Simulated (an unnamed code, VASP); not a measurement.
# One calculation of TePt, two programs

The input INCAR:

```
PREC = Accurate
ENCUT = 400
EDIFF = 1E-8
ISMEAR = -1
SIGMA = 0.05
LREAL = F
LASPH = T
NELM = 120
ALGO = Normal
ISIF = 2
LWAVE = F
LCHARG = F
GGA = PE
LEFG = T
NBANDS = 15
GGA_COMPAT = F
```

KPOINTS

```
Automatic mesh
0
Gamma
  8 8 8
```

POSCAR

```
TePt
1.0
    3.5591902800      0.0000000000      0.0000000000
    0.0000000000      3.5591902800      0.0000000000
    0.0000000000      0.0000000000      3.5591902800
Pt Te
1 1
Direct
    0.0000000000      0.0000000000      0.0000000000
    0.5000000000      0.5000000000      0.5000000000
```

File input.yaml:

```yaml
crystal:
  lattice:
    - [3.55919028, 0.0, 0.0]
    - [0.0, 3.55919028, 0.0]
    - [0.0, 0.0, 3.55919028]
  atoms:
    - { symbol: Pt, position: [0.0, 0.0, 0.0] }
    - { symbol: Te, position: [0.5, 0.5, 0.5] }
kpoints:
  mp_grid: { grid: [8, 8, 8] }
scf:
  occupations: { method: fermi_dirac, width: 0.05 }
hamiltonian:
  xc: pbe
  pseudopotentials: { kind: all_electron, datasets: crystal }
output:
  forces: true
  stress: true
  eigenvalues: true
  efg: {}
  elf: true
  volumetric_format: npy
```

Alike in both runs: task electric field gradients; functional PBE; k mesh 8 × 8 × 8; occupations fermi-dirac, width 0.05 eV; no spin polarisation.

|  | VASP | unnamed code |
| --- | --- | --- |
| version | VASP 6.6.1 | unnamed code |
| potentials or method | VASP PAW PBE potentials, release 64 (Pt, Te), cutoff 400 eV | all-electron PAW datasets made for the crystal |

The unnamed code gave:

| Quantity | Value |
| --- | --- |
| gap on the k mesh at the Fermi level (eV) | none |
| pressure (GPa) | -9.7 |

Task: Which values does VASP return?

Result: gap on the k mesh at the Fermi level (eV): none; pressure (GPa): -9.9.

A gap of «none» marks a metal or a gap that the smearing closes. The unnamed code ran all-electron here, and VASP with PAW potentials.

Spin-orbit coupling is off throughout.

Cost of the runs:

- unnamed code: 4.6 s of wall time on 1 thread of an Arm Neoverse V2, started by `dft run input.yaml --threads 1 --pin off --max-ram 3072MiB --backend cpu --events-out ev --progress --plain --runs-dir out`.

Each run was timed once on a shared host, so it is rough. A time includes anything else that the run computed. The unnamed code was a development build.
